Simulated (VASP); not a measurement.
# BaTiO3 (R3m) in VASP: a series of runs

Runs on BaTiO3. Level: PBE+U. Tasks: relaxation of shape and atoms at fixed volume.

All numbers are computed with VASP 6.6.1; they aren't measurements. Logs are shortened: lines on timing, memory, paths and dates and some standing lists are left out, and cuts for length are marked.

## 1. The cell of the first run

The typed cell holds 5 atoms: a = 3.882 Å, b = 3.882 Å, c = 3.882 Å, α = 90.00°, β = 90.00°, γ = 90.00°.

## 2. Relaxation of shape and atoms at fixed volume, PBE+U (11.70 Å³/atom)

INCAR

```
  PREC = Accurate
  ENCUT = 600
  EDIFF = 1E-6
  ISMEAR = 0
  SIGMA = 0.02
  LREAL = F
  LASPH = T
  NELM = 150
  ALGO = Normal
  ISIF = 4
  LWAVE = F
  LCHARG = F
  LMAXMIX = 4
  LDAU = T
  LDAUTYPE = 2
  LDAUL = -1 2 -1
  LDAUU = 0 4 0
  LDAUJ = 0 0 0
  LDAUPRINT = 1
  GGA = PE
  IBRION = 2
  NSW = 50
  EDIFFG = -0.01
```

KPOINTS

```
regular mesh
0
Gamma
  6 6 6
```

POSCAR

```
BaTiO3
1.0
    2.7451581401      1.5849177912      2.2414596503
   -2.7451581401      1.5849177912      2.2414596503
    0.0000000000     -3.1698355823      2.2414596503
Ba Ti O
1 1 3
Direct
   -0.0042192847     -0.0042192847     -0.0042192847
    0.4958508896      0.4958508896      0.4958508896
    0.4956998825      0.4956998825      0.9956686301
    0.4956998825      0.9956686301      0.4956998825
    0.9956686301      0.4956998825      0.4956998825
```

Potentials or basis: VASP PAW PBE potentials, release 64 (Ba_sv, Ti_sv, O).

Run with:

```bash
cat potpaw_PBE.64/Ba_sv/POTCAR potpaw_PBE.64/Ti_sv/POTCAR potpaw_PBE.64/O/POTCAR > POTCAR
mpirun -np 1 vasp_std > vasp.out
```

OUTCAR:

```text
PREC = Accurate
   ENCUT = 600
   EDIFF = 1E-6
   ISMEAR = 0
   LREAL = F
   LASPH = T
   NELM = 150
   ISIF = 4
   GGA = PE
   IBRION = 2
   NSW = 50
   EDIFFG = -0.01

 ion  position               nearest neighbor table
   1  0.996  0.996  0.996-   4 2.74   5 2.74   3 2.74   3 2.75   3 2.75   4 2.75   5 2.75   5 2.75
                             4 2.75   5 2.75   4 2.75   3 2.75   2 3.36   2 3.36   2 3.36   2 3.36
   2  0.496  0.496  0.496-   3 1.94   4 1.94   5 1.94   3 1.94   4 1.94   5 1.94   1 3.36   1 3.36
                             1 3.36   1 3.36   1 3.36   1 3.36   1 3.36   1 3.36
   3  0.496  0.496  0.996-   2 1.94   2 1.94   1 2.74   1 2.75   1 2.75   1 2.75
   4  0.496  0.996  0.496-   2 1.94   2 1.94   1 2.74   1 2.75   1 2.75   1 2.75
   5  0.996  0.496  0.496-   2 1.94   2 1.94   1 2.74   1 2.75   1 2.75   1 2.75

  LATTYP: Found a trigonal (rhomboedric) cell.
 ALAT       =     3.8822672477
 COS(alpha) =     0.0000141026

  Lattice vectors:

 A1 = (   2.7451581401,   1.5849177912,   2.2414596503)
 A2 = (  -2.7451581401,   1.5849177912,   2.2414596503)
 A3 = (   0.0000000000,  -3.1698355823,   2.2414596503)

Analysis of symmetry for initial positions (statically):
=====================================================================
 Subroutine PRICEL returns:
 Original cell was already a primitive cell.

 Routine SETGRP: Setting up the symmetry group for a
 trigonal (rhombohedral) supercell.

 Subroutine GETGRP returns: Found  6 space group operations
 (whereof  6 operations were pure point group operations)
 out of a pool of 12 trial point group operations.

The static configuration has the point symmetry C_3v.

Analysis of symmetry for dynamics (positions and initial velocities):
=====================================================================
 Subroutine PRICEL returns:
 Original cell was already a primitive cell.

 Routine SETGRP: Setting up the symmetry group for a
 trigonal (rhombohedral) supercell.

 Subroutine GETGRP returns: Found  6 space group operations
 (whereof  6 operations were pure point group operations)
 out of a pool of 12 trial point group operations.

The dynamic configuration has the point symmetry C_3v.

 Subroutine INISYM returns: Found  6 space group operations
 (whereof  6 operations are pure point group operations),
 and found     1 'primitive' translations

----------------------------------------------------------------------------------------

                                     Primitive cell

  volume of cell :      58.5135

  direct lattice vectors                    reciprocal lattice vectors
     2.745158140  1.584917791  2.241459650     0.182138869  0.105157925  0.148712618
    -2.745158140  1.584917791  2.241459650    -0.182138869  0.105157925  0.148712618
     0.000000000 -3.169835582  2.241459650     0.000000000 -0.210315851  0.148712618

  length of vectors
     3.882267248  3.882267248  3.882267248     0.257581443  0.257581443  0.257581443

  position of ions in fractional coordinates (direct lattice)
     0.995780715  0.995780715  0.995780715
     0.495850890  0.495850890  0.495850890
     0.495699882  0.495699882  0.995668630
     0.495699882  0.995668630  0.495699882
     0.995668630  0.495699882  0.495699882

  ion indices of the primitive-cell ions
   primitive index   ion index
                 1           1
                 2           2
                 3           3
                 4           4
                 5           5

----------------------------------------------------------------------------------------

 KPOINTS: regular mesh

Automatic generation of k-mesh.
 Grid dimensions read from file:
 generate k-points for:    6    6    6

 Generating k-lattice:

  Cartesian coordinates                     Fractional coordinates (reciprocal lattice)
     0.030356478  0.017526321  0.024785436     0.166666667  0.000000000  0.000000000
    -0.030356478  0.017526321  0.024785436     0.000000000  0.166666667  0.000000000
     0.000000000 -0.035052642  0.024785436     0.000000000  0.000000000  0.166666667

  Length of vectors
     0.042930241  0.042930241  0.042930241

  Shift w.r.t. Gamma in fractional coordinates (k-lattice)
     0.000000000  0.000000000  0.000000000

 Subroutine IBZKPT returns following result:
 ===========================================

 Found     32 irreducible k-points:

 Following reciprocal coordinates:
            Coordinates               Weight
  0.000000  0.000000  0.000000      1.000000
  0.166667  0.000000  0.000000      6.000000
  0.333333 -0.000000  0.000000      6.000000
  0.500000 -0.000000  0.000000      3.000000
  0.166667  0.166667  0.000000      6.000000
  0.333333  0.166667  0.000000     12.000000
[... 16 lines left out ...]
  0.500000  0.500000  0.166667      6.000000
 -0.333333  0.500000  0.166667     12.000000
 [... further k-points ...]
[... 82 lines left out ...]

  o =  0.1088  v =  0.0000 -0.0000 -1.0000  0.0000  0.0000  0.0000  0.0000  0.0000  0.0000  0.0000      0.0000  0.0000  0.0000  0.0000  0.0000  0.0000  0.0000  0.0000  0.0000  0.0000
  o =  0.1088  v =  0.0000  0.0000  0.0000  0.0000  0.0000  0.0000 -0.0000 -1.0000  0.0000  0.0000      0.0000  0.0000  0.0000  0.0000  0.0000  0.0000  0.0000  0.0000  0.0000  0.0000
  o =  0.1088  v =  0.0000  0.0000  0.0000  0.0000  0.0000 -0.8165  0.0000  0.0000  0.5773  0.0000      0.0000  0.0000  0.0000  0.0000  0.0000  0.0000  0.0000  0.0000  0.0000  0.0000
  o =  0.1088  v = -0.8165  0.0000  0.0000  0.5773  0.0000  0.0000  0.0000  0.0000  0.0000  0.0000      0.0000  0.0000  0.0000  0.0000  0.0000  0.0000  0.0000  0.0000  0.0000  0.0000
  o =  0.1088  v =  0.0000 -0.5773  0.0000 -0.0000  0.8165  0.0000  0.0000  0.0000  0.0000  0.0000      0.0000  0.0000  0.0000  0.0000  0.0000  0.0000  0.0000  0.0000  0.0000  0.0000
  o =  0.1088  v =  0.0000  0.0000  0.0000  0.0000  0.0000  0.0000 -0.5773  0.0000 -0.0000  0.8165      0.0000  0.0000  0.0000  0.0000  0.0000  0.0000  0.0000  0.0000  0.0000  0.0000
  o =  0.2584  v =  0.0000 -0.8165 -0.0000 -0.0000 -0.5773  0.0000  0.0000  0.0000  0.0000  0.0000      0.0000  0.0000  0.0000  0.0000  0.0000  0.0000  0.0000  0.0000  0.0000  0.0000
  o =  0.2584  v =  0.0000  0.0000  0.0000  0.0000  0.0000  0.0000 -0.8165 -0.0000 -0.0000 -0.5773      0.0000  0.0000  0.0000  0.0000  0.0000  0.0000  0.0000  0.0000  0.0000  0.0000
  o =  0.2584  v = -0.5773  0.0000 -0.0000 -0.8165 -0.0000  0.0000  0.0000  0.0000  0.0000  0.0000      0.0000  0.0000  0.0000  0.0000  0.0000  0.0000  0.0000  0.0000  0.0000  0.0000
  o =  0.2584  v =  0.0000  0.0000  0.0000  0.0000  0.0000 -0.5773  0.0000 -0.0000 -0.8165 -0.0000      0.0000  0.0000  0.0000  0.0000  0.0000  0.0000  0.0000  0.0000  0.0000  0.0000

 number of electron      40.0000002 magnetization

 Free energy of the ion-electron system (eV)
  ---------------------------------------------------
  ext. energy  EPLUGINS =         0.00000000
  ---------------------------------------------------
  free energy    TOTEN  =       -36.70468337 eV

  energy without entropy =      -36.70468337  energy(sigma->0) =      -36.70468337

 E-fermi :   4.9042     XC(G=0): -11.7549

 val. band max:        4.7076809829   @ k =   0.5000   0.5000   0.5000
 cond. band min:       7.1324159762   @ k =   0.0000   0.0000   0.0000
 fundamental gap:      2.4247349933
 Fermi energy:         4.9041702982

 k-point     1 :       0.0000    0.0000    0.0000
  band No.  band energies     occupation
      1     -52.5605      2.00000
      2     -28.7794      2.00000
      3     -28.7794      2.00000
      4     -28.7793      2.00000
      5     -19.9367      2.00000
      6     -12.4386      2.00000
[... 16 lines left out ...]
     23       7.1325      0.00000
     24       9.2639      0.00000

 k-point     2 :       0.1667    0.0000    0.0000
  band No.  band energies     occupation
      1     -52.5601      2.00000
      2     -28.7976      2.00000
      3     -28.7786      2.00000
      4     -28.7786      2.00000
      5     -19.8888      2.00000
      6     -12.4969      2.00000
[... 16 lines left out ...]
     23       7.7032      0.00000
     24       9.2822      0.00000
[... 565 lines left out ...]
     23       9.7004      0.00000
     24      11.0488      0.00000

 k-point    24 :      -0.3333    0.5000    0.1667
  band No.  band energies     occupation
      1     -52.5573      2.00000
      2     -28.8465      2.00000
      3     -28.8280      2.00000
      4     -28.7916      2.00000
      5     -19.6244      2.00000
      6     -12.2024      2.00000
[... 16 lines left out ...]
     23       9.4877      0.00000
     24      10.9939      0.00000

 [... further k-points ...]

------------------------ aborting loop because EDIFF is reached ----------------------------------------

  FORCE on cell =-STRESS in cart. coord.  units (eV):
  Direction    XX          YY          ZZ          XY          YZ          ZX
  --------------------------------------------------------------------------------------
  -------------------------------------------------------------------------------------
  Total       10.2123887     10.2123887     10.2102812      0.0000000      0.0000000      0.0000000
  in kB      279.6286296    279.6286296    279.5709239      0.0000000      0.0000000      0.0000000
  external PRESSURE =     279.6093944 kB  Pullay stress =       0.0000000 kB

 VOLUME and BASIS-vectors are now :
 -----------------------------------------------------------------------------
  energy-cutoff  :      600.00
  volume of cell :       58.51
      direct lattice vectors                 reciprocal lattice vectors
     2.745158140  1.584917791  2.241459650     0.182138869  0.105157925  0.148712618
    -2.745158140  1.584917791  2.241459650    -0.182138869  0.105157925  0.148712618
     0.000000000 -3.169835582  2.241459650     0.000000000 -0.210315851  0.148712618

 POSITION                                       TOTAL-FORCE (eV/Angst)
 -----------------------------------------------------------------------------------
      0.00000      0.00000      6.69601         0.000000     -0.000000     -0.000854
      0.00000      0.00000      3.33429         0.000000     -0.000000     -0.009147
      0.00000     -1.58482      4.45393         0.000000     -0.004901      0.003334
     -1.37249      0.79241      4.45393        -0.004244      0.002450      0.003334
      1.37249      0.79241      4.45393         0.004244      0.002450      0.003334
 -----------------------------------------------------------------------------------
    total drift:                                0.000000      0.000003     -0.000764

  FREE ENERGIE OF THE ION-ELECTRON SYSTEM (eV)
  ---------------------------------------------------
  free  energy   TOTEN  =       -36.7046833699 eV

  energy  without entropy=      -36.7046833699  energy(sigma->0) =      -36.70468337

 reached required accuracy - stopping structural energy minimisation
```

Run time: 26 s. Hardware: 1 thread of Intel Xeon 6975P-C (Granite Rapids), shared host; peak memory 0.21 GiB.

Results:

```
Free energy                  : -36.7047 eV
Pressure after relaxing      : 28.0 GPa
Largest force after relaxing : 0.009 eV/Å
Band gap on the k mesh       : 2.42 eV (least direct gap 2.51 eV)
```

Forces in eV/Å, atoms in the order of the input:
```
Ba   0.000  0.000 -0.001
Ti   0.000  0.000 -0.009
O    0.000 -0.005  0.003
O   -0.004  0.002  0.003
O    0.004  0.002  0.003
```

Final structure:
```
Ba Ti O
1.0
     2.74516    1.58492    2.24146
    -2.74516    1.58492    2.24146
     0.00000   -3.16984    2.24146
Ba Ti O
1 1 3
Direct
  0.99578 0.99578 0.99578
  0.49585 0.49585 0.49585
  0.49570 0.49570 0.99567
  0.49570 0.99567 0.49570
  0.99567 0.49570 0.49570
```

Eigenvalues of the final occupation matrices:
```csv
site,spin,trace,eigenvalues
site 2 d,1,0.84,0.11 0.11 0.11 0.26 0.26
site 2 d,2,0.84,0.11 0.11 0.11 0.26 0.26
```

Caveat: the relaxation stopped at its first step, so nothing moved; spin-orbit coupling is left out, which moves the levels of the heavy elements. A k mesh can miss the band edges.

## 3. Relaxation of shape and atoms at fixed volume, PBE+U (12.10 Å³/atom)

This run uses another cell than the first one, of 12.10 Å³/atom.

INCAR

```
PREC = Accurate
ENCUT = 600
EDIFF = 1E-6
ISMEAR = 0
SIGMA = 0.02
LREAL = False
LASPH = True
NELM = 150
ALGO = Normal
ISIF = 4
LWAVE = False
LCHARG = False
LMAXMIX = 4
LDAU = True
LDAUTYPE = 2
LDAUL = -1 2 -1
LDAUU = 0 4 0
LDAUJ = 0 0 0
LDAUPRINT = 1
GGA = PE
IBRION = 2
NSW = 50
EDIFFG = -0.01
```

KPOINTS is that of step 2.

Edit POSCAR of step 2 so:

```diff
@@ -2,5 +2,5 @@
 1.0
-    2.7451581401      1.5849177912      2.2414596503
-   -2.7451581401      1.5849177912      2.2414596503
-    0.0000000000     -3.1698355823      2.2414596503
+    2.7760051955      1.6027273469      2.2666466984
+   -2.7760051955      1.6027273469      2.2666466984
+    0.0000000000     -3.2054546938      2.2666466984
 Ba Ti O
```

Potentials or basis: VASP PAW PBE potentials, release 64 (Ba_sv, Ti_sv, O).

Run with:

```bash
cat potpaw_PBE.64/Ba_sv/POTCAR potpaw_PBE.64/Ti_sv/POTCAR potpaw_PBE.64/O/POTCAR > POTCAR
mpirun -np 1 vasp_std > vasp.out
```

Wall time 24 s (1 thread of Intel Xeon 6975P-C (Granite Rapids), shared host); peak memory 0.21 GiB.

The run converged. Its results:

```
Free energy                  : -37.0021 eV
Pressure after relaxing      : 19.3 GPa
Largest force after relaxing : 0.007 eV/Å
Band gap on the k mesh       : 2.35 eV (least direct gap 2.48 eV)
```

Forces in eV/Å, atoms in the order of the input:
```
Ba   0.000  0.000  0.000
Ti   0.000  0.000 -0.007
O    0.000 -0.003  0.002
O   -0.003  0.002  0.002
O    0.003  0.002  0.002
```

Final structure:
```
CELL_PARAMETERS angstrom
2.77601 1.60273 2.26665
-2.77601 1.60273 2.26665
0.00000 -3.20545 2.26665
ATOMIC_POSITIONS crystal
Ba 0.99578 0.99578 0.99578
Ti 0.49585 0.49585 0.49585
O 0.49570 0.49570 0.99567
O 0.49570 0.99567 0.49570
O 0.99567 0.49570 0.49570
```

Levels at points of the mesh, in eV from the valence-band top:
```tsv
k point	band 17	band 18	band 19	band 20	band 21	band 22	band 23	band 24
(0.00, 0.00, 0.00)	-1.20	-0.13	-0.13	-0.13	2.35	2.35	2.35	4.33
(0.50, 0.00, 0.00)	-1.80	-1.80	-0.79	-0.79	2.57	4.24	4.24	4.35
(0.50, 0.50, 0.00)	-1.85	-0.85	-0.85	-0.10	4.26	4.26	4.71	5.23
(0.50, 0.50, 0.50)	-2.27	0.00	0.00	0.00	5.00	5.00	5.00	6.92
```

Eigenvalues of the final occupation matrices:
```tsv
site	spin	trace	eigenvalues
site 2 d	1	0.82	0.11 0.11 0.11 0.25 0.25
site 2 d	2	0.82	0.11 0.11 0.11 0.25 0.25
```

Caveat: the relaxation stopped at its first step, so nothing moved; spin-orbit coupling is left out, which moves the levels of the heavy elements. A k mesh can miss the band edges.

## 4. Relaxation of shape and atoms at fixed volume, PBE+U (12.50 Å³/atom)

This run uses another cell than the first one, of 12.50 Å³/atom.

INCAR

```
  PREC = Accurate
  ENCUT = 600
  EDIFF = 1E-6
  ISMEAR = 0
  SIGMA = 0.02
  LREAL = False
  LASPH = True
  NELM = 150
  ALGO = Normal
  ISIF = 4
  LWAVE = False
  LCHARG = False
  LMAXMIX = 4
  LDAU = True
  LDAUTYPE = 2
  LDAUL = -1 2 -1
  LDAUU = 0 4 0
  LDAUJ = 0 0 0
  LDAUPRINT = 1
  GGA = PE
  IBRION = 2
  NSW = 50
  EDIFFG = -0.01
```

KPOINTS

```
Automatic mesh
0
Gamma
  6 6 6
```

POSCAR

```
BaTiO3
1.0
    2.8045741681      1.6192216509      2.2939132150
   -2.8045741681      1.6192216509      2.2939132150
    0.0000000000     -3.2384433018      2.2939132150
Ba Ti O
1 1 3
Direct
   -0.0002034861     -0.0002034861     -0.0002034861
    0.5066413201      0.5066413201      0.5066413201
    0.4921780957      0.4921780957      0.9879059747
    0.4921780957      0.9879059747      0.4921780957
    0.9879059747      0.4921780957      0.4921780957
```

Run with:

```bash
cat potpaw_PBE.64/Ba_sv/POTCAR potpaw_PBE.64/Ti_sv/POTCAR potpaw_PBE.64/O/POTCAR > POTCAR
mpirun -np 1 vasp_std > vasp.out
```

Wall time 86 s (1 thread of Intel Xeon 6975P-C (Granite Rapids), shared host); peak memory 0.22 GiB.

It converged, with:

```
Free energy                  : -37.2001 eV
Energy gained by relaxing    : 7.6 meV/atom
Ionic steps                  : 8
Pressure after relaxing      : 12.0 GPa
Largest force after relaxing : 0.008 eV/Å
Band gap on the k mesh       : 2.27 eV (least direct gap 2.44 eV)
```

Forces in eV/Å, atoms in the order of the input:
```
Ba   0.000  0.000 -0.008
Ti   0.000  0.000  0.006
O    0.000 -0.005  0.001
O   -0.005  0.003  0.001
O    0.005  0.003  0.001
```

Stress tensor (GPa, compression positive):
```
11.94  0.00  0.00
 0.00 11.94  0.00
 0.00  0.00 12.05
```

Step by step:
```csv
step,energy change (eV),largest force (eV/Å),pressure (GPa),volume (Å³)
1,0.0000,0.6218,13.24,62.50
2,-0.0264,0.2732,12.29,62.50
3,-0.0299,0.1777,12.05,62.50
4,-0.0353,0.1011,12.01,62.50
5,-0.0378,0.0474,11.97,62.50
6,-0.0378,0.0454,11.98,62.50
7,-0.0380,0.0107,11.97,62.50
8,-0.0380,0.0084,11.97,62.50
```

Final structure:
```yaml
crystal:
  lattice:
    - [2.80665, 1.62042, 2.29053]
    - [-2.80665, 1.62042, 2.29053]
    - [0.00000, -3.24084, 2.29053]
  atoms:
    - { symbol: Ba, position: [0.99585, 0.99585, 0.99585] }
    - { symbol: Ti, position: [0.49565, 0.49565, 0.49565] }
    - { symbol: O, position: [0.49577, 0.49577, 0.99566] }
    - { symbol: O, position: [0.49577, 0.99566, 0.49577] }
    - { symbol: O, position: [0.99566, 0.49577, 0.49577] }
```

Levels at points of the mesh, in eV from the valence-band top:
| k point | band 18 | band 19 | band 20 | band 21 | band 22 | band 23 |
| --- | --- | --- | --- | --- | --- | --- |
| (0.00, 0.00, 0.00) | -0.17 | -0.17 | -0.16 | 2.27 | 2.28 | 2.28 |
| (0.50, 0.00, 0.00) | -1.77 | -0.79 | -0.79 | 2.48 | 4.06 | 4.06 |
| (0.50, 0.50, 0.00) | -0.87 | -0.87 | -0.10 | 4.08 | 4.08 | 4.51 |
| (0.50, 0.50, 0.50) | 0.00 | 0.00 | 0.00 | 4.77 | 4.77 | 4.77 |

Eigenvalues of the final occupation matrices:
```tsv
site	spin	trace	eigenvalues
site 2 d	1	0.80	0.10 0.11 0.11 0.24 0.24
site 2 d	2	0.80	0.10 0.11 0.11 0.24 0.24
```

Caveat: spin-orbit coupling is left out, which moves the levels of the heavy elements. A k mesh can miss the band edges.

## 5. Overview

| cell | gap on the mesh (eV) | pressure (GPa) | largest force (eV/Å) |
| --- | --- | --- | --- |
| relaxed from a = 3.882 Å, 5 atoms, atomic positions A | 2.42 | 28.0 | 0.01 |
| relaxed from a = 3.926 Å, 5 atoms, atomic positions A | 2.35 | 19.3 | 0.01 |
| relaxed from a = 3.969 Å, angles 89.9°, 5 atoms, atomic positions B | 2.27 | 12.0 | 0.01 |

Alike in all rows: task relaxation of shape and atoms at fixed volume; level PBE+U; potentials or basis VASP PAW PBE potentials, release 64 (Ba_sv, Ti_sv, O); no spin polarisation; Ti d U = 4.0 eV; k mesh 6 × 6 × 6; cutoff (eV) 600; smearing gaussian 0.02 eV.

Caveats: spin-orbit coupling is left out, which moves the levels of the heavy elements; the relaxation stopped at its first step, so nothing moved (at least some runs).

Total energies depend on the potentials used, so only differences within one code and one set of settings carry meaning.
